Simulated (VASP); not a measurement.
**C: single point with PBE+D3(BJ)**

System: C, a slab with vacuum.

```xyz
4
Lattice="2.4657 0.0000 0.0000 -1.2329 2.1354 0.0000 0.0000 0.0000 17.5000" Properties=species:S:1:pos:R:3 pbc="T T T"
C     0.0000    1.4236    4.5000
C     1.2329    0.7118    4.5000
C     0.0000    1.4236    7.7300
C    -1.2329    2.1354    7.7300
```

* Program: VASP 6.6.1
* Task: single point
* Functional: PBE
* Dispersion: D3(BJ)
* Potentials or basis: VASP PAW PBE potentials, release 64 (C)
* Cutoff: 520 eV
* k mesh: 15 × 15 × 1
* Occupations: gaussian, width 0.1 eV
* Spin: no spin polarisation

* Largest force: 0.050 eV/Å
* Band gap on the k mesh: zero (filled and empty bands touch)
* Dispersion energy per atom: -0.123 eV

Forces in eV/Å, atoms in the order of the input:
```
C    0.000  0.000 -0.021
C    0.000  0.000 -0.050
C    0.000  0.000  0.021
C    0.000  0.000  0.050
```

Levels at points of the mesh, in eV from the Fermi level:
```tsv
k point	band 6	band 7	band 8	band 9	band 10	band 11
(0.00, 0.00, 0.00)	-3.02	-3.01	-3.01	3.46	3.90	4.82
```

Run time: 91 s on 1 thread of Intel Xeon 8481C (shared host), peak memory 0.21 GiB.
